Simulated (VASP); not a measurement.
# PC2 (Pnnm) in VASP: a series of runs

The runs below take PC2 through relaxation of cell and atoms, single point, with PBE.

Everything below comes from runs of VASP 6.6.1. Logs are shortened: lines on timing, memory, paths and dates and some standing lists are left out, and cuts for length are marked.

### Step 1. The cell of the first run

It takes space group Pnnm (No. 58, orthorhombic). The conventional cell has a = 3.732 Å, b = 4.594 Å, c = 2.850 Å, α = 90.00°, β = 90.00°, γ = 90.00°. P (site symmetry 2/m) has 6 C at 1.95 to 1.98 Å within 2.6 Å. Within 2.0 Å of C (site symmetry m) lie 1 C at 1.41 Å and 3 P at 1.95 to 1.98 Å.

The cell was generated, and may not be a known phase.

### Step 2. Relaxation of cell and atoms, PBE

Input file INCAR:

```
ALGO = Normal ; EDIFF = 1E-6
EDIFFG = -0.04 ; ENCUT = 600
GGA = PE ; IBRION = 2
ISIF = 3 ; ISMEAR = 0
LASPH = True ; LCHARG = False
LREAL = False ; LWAVE = False
NELM = 80 ; NSW = 90
PREC = Accurate ; SIGMA = 0.1
```

Input file KPOINTS:

```
k-points
0
Gamma
  6 4 6
```

Input file POSCAR:

```
PC2
1.0
    3.7321717503      0.0000000000      0.0000000000
    0.0000000000      4.5942463614      0.0000000000
    0.0000000000      0.0000000000      2.8496839153
P C
2 4
Direct
    0.0000000000      0.0000000000      0.0000000000
    0.5000000000      0.5000000000      0.5000000000
    0.1497632248      0.4069387649      0.0000000000
    0.8502367752      0.5930612351      0.0000000000
    0.6497632248      0.0930612351      0.5000000000
    0.3502367752      0.9069387649      0.5000000000
```

Potentials or basis: VASP PAW PBE potentials, release 64 (P, C).

Run with:

```
> cat potpaw_PBE.64/P/POTCAR potpaw_PBE.64/C/POTCAR > POTCAR
> mpirun -np 1 vasp_std > vasp.out
```

OUTCAR:

```text
EDIFF = 1E-6
   EDIFFG = -0.04
   ENCUT = 600
   GGA = PE
   IBRION = 2
   ISIF = 3
   ISMEAR = 0
   LASPH = True
   LREAL = False
   NELM = 80
   NSW = 90
   PREC = Accurate

 ion  position               nearest neighbor table
   1  0.000  0.000  0.000-   3 1.95   4 1.95   5 1.98   6 1.98   5 1.98   6 1.98
   2  0.500  0.500  0.500-   5 1.95   6 1.95   3 1.98   4 1.98   3 1.98   4 1.98
   3  0.150  0.407  0.000-   4 1.41   1 1.95   2 1.98   2 1.98
   4  0.850  0.593  0.000-   3 1.41   1 1.95   2 1.98   2 1.98
   5  0.650  0.093  0.500-   6 1.41   2 1.95   1 1.98   1 1.98
   6  0.350  0.907  0.500-   5 1.41   2 1.95   1 1.98   1 1.98

  LATTYP: Found a simple orthorhombic cell.
 ALAT       =     2.8496839153
 B/A-ratio  =     1.3096791999
 C/A-ratio  =     1.6121950707

  Lattice vectors:

 A1 = (   0.0000000000,   0.0000000000,   2.8496839153)
 A2 = (   3.7321717503,   0.0000000000,   0.0000000000)
 A3 = (   0.0000000000,   4.5942463614,   0.0000000000)

Analysis of symmetry for initial positions (statically):
=====================================================================
 Subroutine PRICEL returns:
 Original cell was already a primitive cell.

 Routine SETGRP: Setting up the symmetry group for a
 simple orthorhombic supercell.

 Subroutine GETGRP returns: Found  8 space group operations
 (whereof  4 operations were pure point group operations)
 out of a pool of  8 trial point group operations.

The static configuration has the point symmetry C_2h.
 The point group associated with its full space group is D_2h.

Analysis of symmetry for dynamics (positions and initial velocities):
=====================================================================
 Subroutine PRICEL returns:
 Original cell was already a primitive cell.

 Routine SETGRP: Setting up the symmetry group for a
 simple orthorhombic supercell.

 Subroutine GETGRP returns: Found  8 space group operations
 (whereof  4 operations were pure point group operations)
 out of a pool of  8 trial point group operations.

The dynamic configuration has the point symmetry C_2h.
 The point group associated with its full space group is D_2h.

 Subroutine INISYM returns: Found  8 space group operations
 (whereof  4 operations are pure point group operations),
 and found     1 'primitive' translations

----------------------------------------------------------------------------------------

                                     Primitive cell

  volume of cell :      48.8622

  direct lattice vectors                    reciprocal lattice vectors
     3.732171750  0.000000000  0.000000000     0.267940509  0.000000000  0.000000000
     0.000000000  4.594246361  0.000000000     0.000000000  0.217663556  0.000000000
     0.000000000  0.000000000  2.849683915     0.000000000  0.000000000  0.350916112

  length of vectors
     3.732171750  4.594246361  2.849683915     0.267940509  0.217663556  0.350916112

  position of ions in fractional coordinates (direct lattice)
     0.000000000  0.000000000  0.000000000
     0.500000000  0.500000000  0.500000000
     0.149763225  0.406938765  0.000000000
     0.850236775  0.593061235  0.000000000
     0.649763225  0.093061235  0.500000000
     0.350236775  0.906938765  0.500000000

  ion indices of the primitive-cell ions
   primitive index   ion index
                 1           1
                 2           2
                 3           3
                 4           4
                 5           5
                 6           6

----------------------------------------------------------------------------------------

 KPOINTS: k-points

Automatic generation of k-mesh.
 Grid dimensions read from file:
 generate k-points for:    6    4    6

 Generating k-lattice:

  Cartesian coordinates                     Fractional coordinates (reciprocal lattice)
     0.044656752  0.000000000  0.000000000     0.166666667  0.000000000  0.000000000
     0.000000000  0.054415889  0.000000000     0.000000000  0.250000000  0.000000000
     0.000000000  0.000000000  0.058486019     0.000000000  0.000000000  0.166666667

  Length of vectors
     0.044656752  0.054415889  0.058486019

  Shift w.r.t. Gamma in fractional coordinates (k-lattice)
     0.000000000  0.000000000  0.000000000

 Subroutine IBZKPT returns following result:
 ===========================================

 Found     48 irreducible k-points:

 Following reciprocal coordinates:
            Coordinates               Weight
  0.000000  0.000000  0.000000      1.000000
  0.166667  0.000000  0.000000      2.000000
  0.333333  0.000000  0.000000      2.000000
  0.500000  0.000000  0.000000      1.000000
  0.000000  0.250000  0.000000      2.000000
  0.166667  0.250000  0.000000      4.000000
[... 16 lines left out ...]
  0.333333  0.500000  0.166667      4.000000
  0.500000  0.500000  0.166667      2.000000
 [... further k-points ...]
   k-points           NKPTS =     48   k-points in BZ     NKDIM =     48   number of bands    NBANDS=     17
   number of dos      NEDOS =    301   number of ions     NIONS =      6
   total plane-waves  NPLWV =  28800
   dimension x,y,z NGX =    30 NGY =   40 NGZ =   24
   dimension x,y,z NGXF=    60 NGYF=   80 NGZF=   48
   ions per type =               2   4
   NGX,Y,Z   is equivalent  to a cutoff of  13.36, 14.47, 14.00 a.u.
   NGXF,Y,Z  is equivalent  to a cutoff of  26.73, 28.95, 28.00 a.u.
 SYSTEM =  unknown system
   PREC   = accura    normal or accurate (medium, high low for compatibility)
   ISTART =      0    job   : 0-new  1-cont  2-samecut
   ICHARG =      2    charge: 1-file 2-atom 10-const
   ISPIN  =      1    spin polarized calculation?
   LNONCOLLINEAR =      F non collinear calculations
   LSORBIT =      F    spin-orbit coupling
   LASPH  =      T    aspherical Exc in radial PAW
   ENCUT  =  600.0 eV  44.10 Ry    6.64 a.u.   7.45  9.18  5.69*2*pi/ulx,y,z
   NELM   =     80;   NELMIN=  2; NELMDL= -5     # of ELM steps
   EDIFF  = 0.1E-05   stopping-criterion for ELM
   LREAL  =      F    real-space projection
   EDIFFG = -.4E-01   stopping-criterion for IOM
   NSW    =     90    number of steps for IOM
   IBRION =      2    ionic relax: 0-MD 1-quasi-New 2-CG
   NFREE  =      1    steps in history (QN), initial steepest desc. (CG)
   ISIF   =      3    stress and relaxation
   ISYM   =      2    0-nonsym 1-usesym 2-fastsym
   POTIM  = 0.5000    time-step for ionic-motion
   TEBEG  =    0.0;   TEEND  =   0.0 temperature during run
   PSTRESS=    0.0 pullay stress
   NELECT =      26.0000    total number of electrons
   NUPDOWN=      -1.0000    fix difference up-down
   EMIN   =  10.00;   EMAX   =-10.00  energy-range for DOS
   EFERMI =   0.00;   METHOD = LEGACY
   ISMEAR =     0;   SIGMA  =   0.10  broadening in eV -4-tet -1-fermi 0-gaus
   EFERMI_NEDOS =   21; number of points for ismear=-14 and -15
   IALGO  =     38    algorithm
   IMIX   =      4    mixing-type and parameters
     AMIX     =   0.40;   BMIX     =  1.00
     AMIX_MAG =   1.60;   BMIX_MAG =  1.00
  volume/ion in A,a.u.               =       8.14        54.96
  Fermi-wavevector in a.u.,A,eV,Ry     =   1.326605  2.506921 23.944645  1.759882
  Thomas-Fermi vector in A             =   2.455980
   LORBIT       =      0    0 simple, 1 ext, 2 COOP (PROOUT), +10 PAW based schemes
   GGA     = PE    functional components
   LHFCALC =     F    Hartree Fock is set to
   AEXX    =    0.0000 exact exchange contribution
   IVDW    =     0    specifies the selected vdW correction
   LEPSILON=     F    determine dielectric tensor
   LRPA    =     F    only Hartree local field effects (RPA)
 conjugate gradient relaxation of ions
 non-spin polarized calculation
 Gauss-broadening in eV      SIGMA  =   0.10
  energy-cutoff  :      600.00
  volume of cell :       48.86
 maximum number of plane-waves:      1652
 NGX is ok and might be reduce to    30

--------------------------------------- Ionic step        1  -------------------------------------------

 number of electron      26.0000000 magnetization

 Free energy of the ion-electron system (eV)
  ---------------------------------------------------
  ext. energy  EPLUGINS =         0.00000000
  ---------------------------------------------------
  free energy    TOTEN  =       -43.23371912 eV

  energy without entropy =      -43.22318600  energy(sigma->0) =      -43.22845256

 E-fermi :   9.9913     XC(G=0): -12.4866

 val. band max:        9.9875981551   @ k =   0.1667   0.2500   0.1667
 cond. band min:      10.0163279542   @ k =   0.5000   0.2500   0.1667
 fundamental gap:      0.0287297991
 Fermi energy:         9.9912531004

 k-point     1 :       0.0000    0.0000    0.0000
  band No.  band energies     occupation
      1      -9.2089      2.00000
      2      -4.7450      2.00000
      3      -1.6099      2.00000
      4      -1.1762      2.00000
      5       0.0206      2.00000
      6       2.1698      2.00000
[... 9 lines left out ...]
     16      15.2842      0.00000
     17      15.5099      0.00000
[... 602 lines left out ...]
 POSITION                                       TOTAL-FORCE (eV/Angst)
 -----------------------------------------------------------------------------------
      3.74045      0.00000      0.00000         0.000000      0.000000      0.000000
      1.87022      2.28238      1.41825         0.000000      0.000000      0.000000
      0.56021      1.85566      2.83650         0.035564     -0.060407      0.000000
      3.18024      2.70909      0.00000        -0.035564      0.060407      0.000000
      2.43043      0.42672      1.41825         0.035564      0.060407      0.000000
      1.31002      4.13803      1.41825        -0.035564     -0.060407      0.000000
 -----------------------------------------------------------------------------------
    total drift:                               -0.000000      0.000000     -0.000000

  FREE ENERGIE OF THE ION-ELECTRON SYSTEM (eV)
  ---------------------------------------------------
  free  energy   TOTEN  =       -43.2357928740 eV

  energy  without entropy=      -43.2255425135  energy(sigma->0) =      -43.23066769

--------------------------------------- Ionic step        5  -------------------------------------------

 number of electron      26.0000000 magnetization

 Free energy of the ion-electron system (eV)
  ---------------------------------------------------
  ext. energy  EPLUGINS =         0.00000000
  ---------------------------------------------------
  free energy    TOTEN  =       -43.23638157 eV

  energy without entropy =      -43.22607348  energy(sigma->0) =      -43.23122752

 E-fermi :  10.0687     XC(G=0): -12.5169

 val. band max:        9.9094082865   @ k =   0.3333   0.0000   0.5000
 cond. band min:      10.0844743182   @ k =   0.5000   0.2500   0.1667
 fundamental gap:      0.1750660317
 Fermi energy:        10.0686744616

 k-point     1 :       0.0000    0.0000    0.0000
  band No.  band energies     occupation
      1      -9.1850      2.00000
      2      -4.6311      2.00000
      3      -1.5827      2.00000
      4      -1.1668      2.00000
      5       0.0099      2.00000
      6       2.2822      2.00000
[... 9 lines left out ...]
     16      15.3706      0.00000
     17      15.7275      0.00000
[... 482 lines left out ...]
 POSITION                                       TOTAL-FORCE (eV/Angst)
 -----------------------------------------------------------------------------------
     -0.00000      0.00000      0.00000        -0.000000      0.000000      0.000000
      1.86951      2.28685      1.42016        -0.000000      0.000000      0.000000
      0.56105      1.85928      0.00000        -0.023424     -0.015620      0.000000
      3.17797      2.71441      0.00000         0.023424      0.015620     -0.000000
      2.43055      0.42757      1.42016        -0.023424      0.015620      0.000000
      1.30846      4.14613      1.42016         0.023424     -0.015620     -0.000000
 -----------------------------------------------------------------------------------
    total drift:                                0.000000      0.000000     -0.000000

  FREE ENERGIE OF THE ION-ELECTRON SYSTEM (eV)
  ---------------------------------------------------
  free  energy   TOTEN  =       -43.2363815680 eV

  energy  without entropy=      -43.2260734765  energy(sigma->0) =      -43.23122752

 reached required accuracy - stopping structural energy minimisation
```

Wall time 94 s (1 thread of Intel Xeon Platinum 8375C at 2.90GHz (Ice Lake), shared host); peak memory 0.19 GiB.

Results:

```
Free energy                           : -43.2364 eV
Relaxed volume                        : 8.10 Å³/atom
Relaxed cell                          : a = 3.739 Å, b = 4.574 Å, c = 2.840 Å, α = 90.00°, β = 90.00°, γ = 90.00°
Space group after relaxing (to 0.1 Å) : Pnnm (No. 58)
Energy gained by relaxing             : 0.4 meV/atom
Ionic steps                           : 5
Pressure after relaxing               : 0.3 GPa
Largest force after relaxing          : 0.028 eV/Å
Band gap on the k mesh                : zero (bands 13 and 14 overlap by 5.88 eV)
```

Forces in eV/Å, atoms in the order of the input:
```
P    0.000  0.000  0.000
P    0.000  0.000  0.000
C   -0.023 -0.016  0.000
C    0.023  0.016  0.000
C   -0.023  0.016  0.000
C    0.023 -0.016  0.000
```

Stress tensor (GPa, compression positive):
```
 0.54  0.00  0.00
 0.00  0.34  0.00
 0.00  0.00 -0.10
```

Step by step:
```
step  energy change (eV)  largest force (eV/Å)  pressure (GPa)  volume (Å³)
   1              0.0000                0.1180           -0.67        48.86
   2             -0.0004                0.2797           -0.61        48.62
   3             -0.0019                0.0975           -0.64        48.74
   4             -0.0021                0.0701            1.06        48.43
   5             -0.0027                0.0282            0.26        48.57
```

Final structure:
```xyz
6
Lattice="3.7390 0.0000 0.0000 0.0000 4.5737 0.0000 0.0000 0.0000 2.8403" Properties=species:S:1:pos:R:3 pbc="T T T"
P     0.0000    0.0000    0.0000
P     1.8695    2.2868    1.4202
C     0.5610    1.8593    0.0000
C     3.1780    2.7144    0.0000
C     2.4306    0.4276    1.4202
C     1.3085    4.1461    1.4202
```

Caveat: the k points lie up to 0.37 Å⁻¹ apart in the final cell, too coarse for converged energies and pressures of a metal.

### Step 3. Single point, PBE

Input file INCAR:

```
PREC = Accurate ; ENCUT = 520
EDIFF = 1E-6 ; ISMEAR = 0
SIGMA = 0.1 ; LREAL = False
LASPH = True ; NELM = 100
ALGO = Normal ; ISIF = 2
LWAVE = False ; LCHARG = False
GGA = PE ; NBANDS = 22
```

Input file KPOINTS:

```
Automatic mesh
0
Gamma
  10 8 14
```

Input file POSCAR:

```
PC2
1.0
    3.7472970455      0.0000000000      0.0000000000
    0.0000000000      4.5757685974      0.0000000000
    0.0000000000      0.0000000000      2.8441706540
P C
2 4
Direct
    0.0000000000      0.0000000000      0.0000000000
    0.5000000000      0.5000000000      0.5000000000
    0.1493331761      0.4067112891      0.0000000000
    0.8506668239      0.5932887109      0.0000000000
    0.6493331761      0.0932887109      0.5000000000
    0.3506668239      0.9067112891      0.5000000000
```

Potentials or basis: VASP PAW PBE potentials, release 64 (P, C).

Run with:

```
> cat potpaw_PBE.64/P/POTCAR potpaw_PBE.64/C/POTCAR > POTCAR
> mpirun -np 1 vasp_std > vasp.out
```

OUTCAR:

```text
PREC = Accurate
   ENCUT = 520
   EDIFF = 1E-6
   ISMEAR = 0
   LREAL = False
   LASPH = True
   NELM = 100
   ISIF = 2
   GGA = PE

 ion  position               nearest neighbor table
   1  0.000  0.000  0.000-   3 1.94   4 1.94   5 1.98   6 1.98   5 1.98   6 1.98
   2  0.500  0.500  0.500-   5 1.94   6 1.94   3 1.98   4 1.98   3 1.98   4 1.98
   3  0.149  0.407  0.000-   4 1.41   1 1.94   2 1.98   2 1.98
   4  0.851  0.593  0.000-   3 1.41   1 1.94   2 1.98   2 1.98
   5  0.649  0.093  0.500-   6 1.41   2 1.94   1 1.98   1 1.98
   6  0.351  0.907  0.500-   5 1.41   2 1.94   1 1.98   1 1.98
[... 811 lines left out ...]
  -------------------------------------------------------------------------------------
  Total       -0.0115531     -0.0491262     -0.1058867      0.0000000      0.0000000      0.0000000
  in kB       -0.3795516     -1.6139362     -3.4786764      0.0000000      0.0000000      0.0000000
  external PRESSURE =      -1.8240547 kB  Pullay stress =       0.0000000 kB

 VOLUME and BASIS-vectors are now :
 -----------------------------------------------------------------------------
  energy-cutoff  :      520.00
  volume of cell :       48.77
      direct lattice vectors                 reciprocal lattice vectors
     3.747297045  0.000000000  0.000000000     0.266859015  0.000000000  0.000000000
     0.000000000  4.575768597  0.000000000     0.000000000  0.218542520  0.000000000
     0.000000000  0.000000000  2.844170654     0.000000000  0.000000000  0.351596343

 POSITION                                       TOTAL-FORCE (eV/Angst)
 -----------------------------------------------------------------------------------
      0.00000      0.00000      0.00000         0.000000      0.000000      0.000000
      1.87365      2.28788      1.42209         0.000000      0.000000      0.000000
      0.55960      1.86102      0.00000         0.059247     -0.047210     -0.000000
      3.18770      2.71475      0.00000        -0.059247      0.047210      0.000000
      2.43324      0.42687      1.42209         0.059247      0.047210     -0.000000
      1.31405      4.14890      1.42209        -0.059247     -0.047210      0.000000
 -----------------------------------------------------------------------------------
    total drift:                                0.000000     -0.000000      0.000000

  FREE ENERGIE OF THE ION-ELECTRON SYSTEM (eV)
  ---------------------------------------------------
  free  energy   TOTEN  =       -43.2531987854 eV

  energy  without entropy=      -43.2481510112  energy(sigma->0) =      -43.25067490
```

Wall time 2.4 min (1 thread of Intel Xeon Platinum 8375C at 2.90GHz (Ice Lake), shared host); peak memory 0.3 GiB.

What came out:

- Free energy: -43.2532 eV
- Pressure: -0.2 GPa
- Largest force: 0.076 eV/Å
- Band gap on the k mesh: zero (bands 13 and 14 overlap by 5.92 eV)

Forces in eV/Å, atoms in the order of the input:
```
P    0.000  0.000  0.000
P    0.000  0.000  0.000
C    0.059 -0.047  0.000
C   -0.059  0.047  0.000
C    0.059  0.047  0.000
C   -0.059 -0.047  0.000
```

Levels at points of the mesh, in eV from the Fermi level:
```tsv
k point	band 11	band 12	band 13	band 14	band 15	band 16
(0.00, 0.00, 0.00)	-1.55	1.00	2.48	2.67	3.26	5.34
(0.50, 0.00, 0.00)	-0.65	-0.65	0.39	0.39	5.95	5.95
(0.00, 0.50, 0.00)	-2.01	-2.01	2.94	2.94	4.61	4.61
(0.50, 0.50, 0.00)	-1.97	-1.97	-0.87	-0.87	3.51	3.51
(0.00, 0.00, 0.50)	-2.66	-2.66	-1.79	-1.79	3.76	3.76
(0.50, 0.00, 0.50)	-3.61	-3.61	1.19	1.19	7.20	7.20
(0.00, 0.50, 0.50)	-3.27	-3.27	-2.98	-2.98	1.11	1.11
(0.50, 0.50, 0.50)	-1.28	-1.28	-0.23	-0.23	5.35	5.35
```

[end of part 1 of 2]

The gap in the log of VASP goes by the Fermi energy; the results here count the filled bands.